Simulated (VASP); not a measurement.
# GaSi62 (a cell with a defect) in VASP: further runs

Runs on GaSi62 (a cell with a defect). Level: PBE+D3(BJ). Tasks: single point.

Everything below comes from runs of VASP 6.6.1. Logs are shortened: lines on timing, memory, paths and dates and some standing lists are left out, and cuts for length are marked.

## 1. The cell of the first run

The cell holds a defect, 63 atoms: a = 10.860 Å, b = 10.860 Å, c = 10.860 Å, α = 90.00°, β = 90.00°, γ = 90.00°.

## 2. Single point, PBE+D3(BJ), collinear spin

File INCAR:

```
SYSTEM = GaSi62
  ALGO = Normal
  EDIFF = 1E-6
  ENCUT = 520
  GGA = PE
  ISIF = 2
  ISMEAR = 0
  ISPIN = 2
  IVDW = 12
  LASPH = .True.
  LCHARG = .False.
  LORBIT = 11
  LREAL = Auto
  LWAVE = .False.
  MAGMOM = 0 0 0 0 0 0 0 0 0 0 0 0 0 0 0 0 0 0 0 0 0 0 0 0 0 0 0 0 0 0 0 0 0 0 0 0 0 0 0 0 0 0 0 0 0.14 0 0 0 0 0 0 0 0 0 0 0 0 0 0 0 0 0 0
  NBANDS = 172
  NELM = 150
  PREC = Accurate
  SIGMA = 0.02
```

File KPOINTS:

```
k-points
0
Gamma
  1 1 1
  0 0 0
```

File POSCAR:

```
GaSi62
1.0
   10.8600000000      0.0000000000      0.0000000000
    0.0000000000     10.8600000000      0.0000000000
    0.0000000000      0.0000000000     10.8600000000
Si Ga
62 1
Direct
    0.4998743094      0.0021049724      0.0023317680
    0.6252261510      0.1265921731      0.1260466851
    0.7498547882      0.2515240331     -0.0003908840
    0.8746610497      0.3755581031      0.1257908840
    0.7488881215      0.0021267956      0.2521608656
    0.8767215470      0.1243347145      0.3770993554
   -0.0001904236      0.0009459484      0.0003681400
    0.1250696133      0.1250999079      0.1258174033
    0.2492093923      0.2504936464      0.0004132597
    0.3739621547      0.3758451197      0.1271232044
    0.4987484346      0.5013070902     -0.0015664825
    0.6250920810      0.6251537753      0.1233146409
    0.7488856354      0.7515182320     -0.0016357274
    0.8743186924      0.8761527624      0.1270981584
    0.2499302947      0.0002175875      0.2513042357
    0.3760488029      0.1207349908      0.3797487109
    0.4997606814      0.2485843462      0.2508965009
    0.6254666667      0.3726234807      0.3742381215
    0.7496523941      0.5006220994      0.2498176796
    0.8775461326      0.6247851750      0.3742950276
    0.4940656538     -0.0109427256      0.5063883057
    0.6212633517      0.1209933702      0.6259315838
    0.7492325967      0.2481360958      0.4999950276
    0.8742592081      0.3758851750      0.6266588398
    0.7512088398      0.0023830571      0.7505946593
    0.8761761510      0.1268808471      0.8755794659
   -0.0012805709      0.5003686924     -0.0004452118
    0.1235679558      0.6250096685      0.1259833333
    0.2481020258      0.7504166667      0.0022795580
    0.3750375691      0.8751940147      0.1261822284
   -0.0000302947      0.2502419890      0.2502500921
    0.1257988029      0.3735757827      0.3770097606
    0.2480982505      0.5013609576      0.2520660221
    0.3770358195      0.6261180479      0.3768103131
    0.5008471455      0.7493258748      0.2489744936
    0.6239343462      0.8731177716      0.3769075506
    0.0019504604     -0.0009549724      0.5018293738
    0.1282323204      0.1219747698      0.6275231123
    0.2510340700      0.2483948435      0.5018234807
    0.3750594843      0.3750563536      0.6258784530
    0.5005501842      0.4969248619      0.4977402394
    0.6245895948      0.6255348066      0.6168050645
    0.7532112339      0.7496909761      0.4978133517
    0.8751605893      0.8751738490      0.6258788214
    0.2553915285     -0.0048243094      0.7490854512
    0.3750405157      0.1248106814      0.8760515654
    0.4994288214      0.2493924494      0.7500377532
    0.6240331492      0.3758259669      0.8742872007
    0.7472635359      0.5030333333      0.7491413444
    0.8744729282      0.6262721915      0.8742574586
    0.0016132597      0.7504727440      0.2508813076
    0.1295253223      0.8739651013      0.3797355433
    0.0020523941      0.5009856354      0.5000186924
    0.1292363720      0.6289343462      0.6257842541
    0.2614666667      0.7562040516      0.5064279006
    0.0006408840      0.2495584715      0.7491392265
    0.1233155617      0.3740483425      0.8754941989
    0.2478446593      0.4990656538      0.7505429098
    0.3682657459      0.6258158379      0.8756267035
    0.6242866483      0.8819254144      0.8755189687
    0.0009462247      0.7508439227      0.7499369245
    0.1255995396      0.8752546961      0.8758285451
    0.4997403315      0.7504173112      0.7476391344
```

Potentials or basis: VASP PAW PBE potentials, release 64 (Si, Ga_d).

Launch:

```sh
$ cat potpaw_PBE.64/Si/POTCAR potpaw_PBE.64/Ga_d/POTCAR > POTCAR
$ mpirun -np 1 vasp_gam > vasp.out
```

OUTCAR:

```text
SYSTEM = GaSi62
   EDIFF = 1E-6
   ENCUT = 520
   GGA = PE
   ISIF = 2
   ISMEAR = 0
   ISPIN = 2
   IVDW = 12
   LASPH = .True.
   LORBIT = 11
   LREAL = Auto
   NELM = 150
   PREC = Accurate
 IVDW          = 12

 ion  position               nearest neighbor table
   1  0.500  0.002  0.002-  60 2.33   2 2.34  46 2.34  30 2.36
   2  0.625  0.127  0.126-  17 2.33   1 2.34   5 2.35   3 2.36
   3  0.750  0.252  1.000-  26 2.35   4 2.35  48 2.35   2 2.36
   4  0.875  0.376  0.126-  19 2.35   3 2.35  31 2.35  27 2.35
   5  0.749  0.002  0.252-   2 2.35   6 2.35  14 2.36  36 2.37
   6  0.877  0.124  0.377-  23 2.35   5 2.35  37 2.35  31 2.36
[... 43 lines left out ...]
  50  0.874  0.626  0.874-  13 2.35  61 2.35  27 2.35  49 2.35
  51  0.002  0.750  0.251-  28 2.33  20 2.34  14 2.36  52 2.38
  52  0.130  0.874  0.380-  37 2.35  15 2.35  55 2.36  51 2.38
  53  0.002  0.501  0.500-  20 2.35  32 2.35  24 2.38  54 2.39
  54  0.129  0.629  0.626-  58 2.34  61 2.35  55 2.38  53 2.39
  55  0.261  0.756  0.506-  34 2.36  52 2.36  54 2.38
  56  0.001  0.250  0.749-  57 2.34  26 2.34  24 2.35  38 2.36
  57  0.123  0.374  0.875-  56 2.34   9 2.35  58 2.35  27 2.35
  58  0.248  0.499  0.751-  59 2.33  54 2.34  57 2.35  40 2.36
  59  0.368  0.626  0.876-  29 2.33  58 2.33  11 2.37  63 2.41
  60  0.624  0.882  0.876-   1 2.33  25 2.33  13 2.37  63 2.41
  61  0.001  0.751  0.750-  44 2.35  54 2.35  62 2.35  50 2.35
  62  0.126  0.875  0.876-  29 2.34  61 2.35   7 2.36  45 2.36
  63  0.500  0.750  0.748-  42 2.39  60 2.41  59 2.41

  LATTYP: Found a simple cubic cell.
 ALAT       =    10.8600000000

  Lattice vectors:

 A1 = (  10.8600000000,   0.0000000000,   0.0000000000)
 A2 = (   0.0000000000,  10.8600000000,   0.0000000000)
 A3 = (   0.0000000000,   0.0000000000,  10.8600000000)

Analysis of symmetry for initial positions (statically):
=====================================================================
 Subroutine PRICEL returns:
 Original cell was already a primitive cell.

 Routine SETGRP: Setting up the symmetry group for a
 simple cubic supercell.

 Subroutine GETGRP returns: Found  1 space group operations
 (whereof  1 operations were pure point group operations)
 out of a pool of 48 trial point group operations.

The static configuration has the point symmetry C_1 .

Analysis of symmetry for dynamics (positions and initial velocities):
=====================================================================
 Subroutine PRICEL returns:
 Original cell was already a primitive cell.

 Routine SETGRP: Setting up the symmetry group for a
 simple cubic supercell.

 Subroutine GETGRP returns: Found  1 space group operations
 (whereof  1 operations were pure point group operations)
 out of a pool of 48 trial point group operations.

The dynamic configuration has the point symmetry C_1 .

Analysis of structural, dynamic, and magnetic symmetry:
=====================================================================
 Subroutine PRICEL returns:
 Original cell was already a primitive cell.

 Routine SETGRP: Setting up the symmetry group for a
 simple cubic supercell.

 Subroutine GETGRP returns: Found  1 space group operations
 (whereof  1 operations were pure point group operations)
 out of a pool of 48 trial point group operations.

The overall configuration has the point symmetry C_1 .

 Subroutine INISYM returns: Found  1 space group operations
 (whereof  1 operations are pure point group operations),
 and found     1 'primitive' translations

----------------------------------------------------------------------------------------

                                     Primitive cell

  volume of cell :    1280.8241

  direct lattice vectors                    reciprocal lattice vectors
    10.860000000  0.000000000  0.000000000     0.092081031  0.000000000  0.000000000
     0.000000000 10.860000000  0.000000000     0.000000000  0.092081031  0.000000000
     0.000000000  0.000000000 10.860000000     0.000000000  0.000000000  0.092081031

[... 180 lines left out ...]
   NELM   =    150;   NELMIN=  2; NELMDL= -5     # of ELM steps
   EDIFF  = 0.1E-05   stopping-criterion for ELM
   LREAL  =      T    real-space projection
   EDIFFG = 0.1E-04   stopping-criterion for IOM
   NSW    =      0    number of steps for IOM
   IBRION =     -1    ionic relax: 0-MD 1-quasi-New 2-CG
   NFREE  =      0    steps in history (QN), initial steepest desc. (CG)
   ISIF   =      2    stress and relaxation
   ISYM   =      2    0-nonsym 1-usesym 2-fastsym
   POTIM  = 0.5000    time-step for ionic-motion
   TEBEG  =    0.0;   TEEND  =   0.0 temperature during run
   PSTRESS=    0.0 pullay stress
   NELECT =     261.0000    total number of electrons
   NUPDOWN=      -1.0000    fix difference up-down
   EMIN   =  10.00;   EMAX   =-10.00  energy-range for DOS
   EFERMI =   0.00;   METHOD = LEGACY
   ISMEAR =     0;   SIGMA  =   0.02  broadening in eV -4-tet -1-fermi 0-gaus
   EFERMI_NEDOS =   21; number of points for ismear=-14 and -15
   IALGO  =     38    algorithm
   IMIX   =      4    mixing-type and parameters
     AMIX     =   0.40;   BMIX     =  1.00
     AMIX_MAG =   1.60;   BMIX_MAG =  1.00
  volume/ion in A,a.u.               =      20.33       137.20
  Fermi-wavevector in a.u.,A,eV,Ry     =   0.963367  1.820500 12.627245  0.928076
  Thomas-Fermi vector in A             =   2.092906
   LORBIT       =     11    0 simple, 1 ext, 2 COOP (PROOUT), +10 PAW based schemes
   GGA     = PE    functional components
   LHFCALC =     F    Hartree Fock is set to
   AEXX    =    0.0000 exact exchange contribution
   IVDW    =    12    specifies the selected vdW correction
   LEPSILON=     F    determine dielectric tensor
   LRPA    =     F    only Hartree local field effects (RPA)
 spin polarized calculation
 Gauss-broadening in eV      SIGMA  =   0.02
  energy-cutoff  :      520.00
  volume of cell :     1280.82
 maximum number of plane-waves:     17229
 NGX is ok and might be reduce to    84
   NGX = 41   NGY = 41   NGZ = 41

 number of electron     260.9999987 magnetization       1.0000190

 Free energy of the ion-electron system (eV)
  ---------------------------------------------------
  ext. energy  EPLUGINS =         0.00000000
  ---------------------------------------------------
  free energy    TOTEN  =      -330.17680356 eV

  energy without entropy =     -330.17676479  energy(sigma->0) =     -330.17678418

 E-fermi :   6.2519     XC(G=0):  -9.3476

 val. band max:        6.2042435999   @ k =   0.0000   0.0000   0.0000
 cond. band min:       6.2995207499   @ k =   0.0000   0.0000   0.0000
 fundamental gap:      0.0952771500
 Fermi energy:         6.2518821754

 spin component 1

 k-point     1 :       0.0000    0.0000    0.0000
  band No.  band energies     occupation
      1      -8.9136      1.00000
      2      -8.8941      1.00000
      3      -8.8893      1.00000
      4      -8.7917      1.00000
      5      -8.7912      1.00000
      6      -6.2288      1.00000
[... 134 lines left out ...]
    141       6.8753      0.00000
    142       6.9260      0.00000
 Fermi energy:         6.2518821754

 spin component 2

 k-point     1 :       0.0000    0.0000    0.0000
  band No.  band energies     occupation
      1      -8.9140      1.00000
      2      -8.8944      1.00000
      3      -8.8878      1.00000
      4      -8.7907      1.00000
      5      -8.7878      1.00000
      6      -6.2178      1.00000
[... 134 lines left out ...]
    141       6.8854      0.00000
    142       6.9412      0.00000
 [bands above 142 left out]

------------------------ aborting loop because EDIFF is reached ----------------------------------------

 Edisp (eV)  -19.82572

 E6    (eV) :   -11.5881

 E8    (eV) :    -8.2376

  FORCE on cell =-STRESS in cart. coord.  units (eV):
  Direction    XX          YY          ZZ          XY          YZ          ZX
  --------------------------------------------------------------------------------------
  -------------------------------------------------------------------------------------
  Total      -2.98593    -2.87777    -0.76755    -1.95398     2.95290    -2.71439
  in kB      -3.73508    -3.59979    -0.96013    -2.44423     3.69377    -3.39542
  external pressure =       -2.77 kB  Pullay stress =        0.00 kB

 VOLUME and BASIS-vectors are now :
 -----------------------------------------------------------------------------
  energy-cutoff  :      520.00
  volume of cell :     1280.82
      direct lattice vectors                 reciprocal lattice vectors
    10.860000000  0.000000000  0.000000000     0.092081031  0.000000000  0.000000000
     0.000000000 10.860000000  0.000000000     0.000000000  0.092081031  0.000000000
     0.000000000  0.000000000 10.860000000     0.000000000  0.000000000  0.092081031

 POSITION                                       TOTAL-FORCE (eV/Angst)
 -----------------------------------------------------------------------------------
      5.42864      0.02286      0.02532        -0.000466      0.000942     -0.000184
      6.78996      1.37479      1.36887         0.000820      0.000256      0.001239
      8.14342      2.73155     10.85575        -0.000244     -0.003675     -0.001459
      9.49882      4.07856      1.36609        -0.001071      0.001819      0.000955
      8.13292      0.02310      2.73847         0.000142     -0.002313      0.000076
      9.52120      1.35027      4.09530         0.001105     -0.000544     -0.000198
[... 55 lines left out ...]
      1.36401      9.50527      9.51150         0.002805      0.003871      0.001104
      5.42718      8.14953      8.11936         0.001223      0.000028     -0.003444
 -----------------------------------------------------------------------------------
    total drift:                               -0.011534      0.022746      0.008653

  FREE ENERGIE OF THE ION-ELECTRON SYSTEM (eV)
  ---------------------------------------------------
  free  energy   TOTEN  =      -350.0025235017 eV

  energy  without entropy=     -350.0024847359  energy(sigma->0) =     -350.00250412

 total charge

# of ion       s       p       d       tot
------------------------------------------
    1        0.739   0.966   0.000   1.705
    2        0.739   0.964   0.000   1.703
    3        0.739   0.956   0.000   1.695
    4        0.739   0.960   0.000   1.699
    5        0.744   0.946   0.000   1.690
    6        0.738   0.959   0.000   1.697
[... 55 lines left out ...]
   62        0.740   0.951   0.000   1.691
   63        0.933   0.777   9.954  11.663
--------------------------------------------------
tot         47.015  59.620   9.954 116.590

 magnetization (x)

# of ion       s       p       d       tot
------------------------------------------
    1       -0.000   0.000   0.000  -0.000
    2       -0.000   0.001   0.000   0.001
    3        0.000   0.001   0.000   0.001
    4       -0.000  -0.000   0.000  -0.001
    5        0.001   0.007   0.000   0.008
    6        0.000   0.002   0.000   0.002
[... 55 lines left out ...]
   62        0.000   0.010   0.000   0.010
   63       -0.001   0.002   0.002   0.003
--------------------------------------------------
tot          0.072   0.305   0.002   0.380
```

Wall time 27 min (1 thread of Intel Xeon 8259CL, shared host); peak memory 1.4 GiB.

What came out:

| Quantity | Value |
| --- | --- |
| Free energy | -350.0025 eV |
| Pressure | -0.3 GPa |
| Largest force | 0.009 eV/Å |
| Net moment | 1.00 μB per cell |
| Site moments | Si -0.00, +0.00, +0.01, +0.03, +0.14, +0.04 (each value once); Ga +0.00 μB |
| Valence electrons inside the program's atomic spheres | Si 1.71, 1.70, 1.69, 1.68, 1.63, 1.65 (each value once); Ga 11.66 |
| Dispersion energy per atom | -0.315 eV |

Forces in eV/Å, atoms in the order of the input:
```
Si   0.000  0.001  0.000
Si   0.001  0.000  0.001
Si   0.000 -0.004 -0.001
Si  -0.001  0.002  0.001
Si   0.000 -0.002  0.000
Si   0.001 -0.001  0.000
Si   0.000 -0.001  0.000
Si   0.002 -0.001  0.000
Si  -0.002  0.000  0.001
Si   0.000  0.001  0.000
Si   0.002 -0.001  0.001
Si  -0.001  0.000 -0.001
Si  -0.001 -0.002  0.000
Si  -0.001  0.004  0.001
Si  -0.001  0.001 -0.002
Si  -0.004  0.003 -0.003
Si   0.002 -0.001  0.001
Si   0.000  0.002  0.000
Si  -0.001  0.001 -0.001
Si  -0.001  0.000  0.000
Si   0.002 -0.004 -0.005
Si   0.003  0.003  0.002
Si   0.000  0.001 -0.002
Si   0.000  0.002  0.002
Si   0.000 -0.001  0.000
Si   0.001  0.001  0.000
Si   0.001  0.000  0.000
Si   0.001  0.000  0.000
Si   0.000  0.000  0.000
Si   0.000  0.000  0.003
Si  -0.001  0.003  0.005
Si   0.001 -0.001  0.001
Si   0.000 -0.002  0.001
Si   0.000  0.000  0.000
Si   0.001 -0.002  0.000
Si   0.001  0.001 -0.002
Si   0.000  0.000  0.001
Si   0.000  0.001 -0.003
Si   0.001  0.000 -0.001
Si  -0.001  0.000  0.001
Si   0.002 -0.003 -0.001
Si   0.002 -0.001  0.000
Si   0.003 -0.003 -0.002
Si  -0.001  0.000  0.001
Si  -0.006  0.003  0.006
Si   0.000 -0.002  0.001
Si  -0.001 -0.003  0.000
Si   0.000  0.001 -0.002
Si  -0.001  0.001 -0.002
Si  -0.002  0.001 -0.002
Si  -0.001 -0.003  0.001
Si  -0.002  0.005 -0.003
Si  -0.002  0.000 -0.002
Si  -0.001 -0.002  0.003
Si  -0.001 -0.003 -0.004
Si   0.001 -0.002  0.001
Si   0.000  0.001  0.001
Si   0.000 -0.001  0.000
Si  -0.003 -0.001  0.003
Si   0.004  0.003  0.003
Si   0.001 -0.002  0.000
Si   0.003  0.004  0.001
Ga   0.001  0.000 -0.003
```

Stress tensor (GPa, compression positive):
```
-0.37 -0.24 -0.34
-0.24 -0.36  0.37
-0.34  0.37 -0.10
```

Levels at points of the mesh, in eV from the Fermi level:
Spin up:
```tsv
k point	band 127	band 128	band 129	band 130	band 131	band 132	band 133	band 134	band 135	band 136
(0.00, 0.00, 0.00)	-1.40	-0.88	-0.85	-0.76	-0.05	0.05	0.18	0.19	0.19	0.22
```
Spin down:
```tsv
k point	band 127	band 128	band 129	band 130	band 131	band 132	band 133	band 134
(0.00, 0.00, 0.00)	-1.39	-0.82	-0.79	-0.75	0.10	0.15	0.19	0.20
```

Caveat: the k points lie up to 0.58 Å⁻¹ apart.

(Part 1 of 2 ends here.)
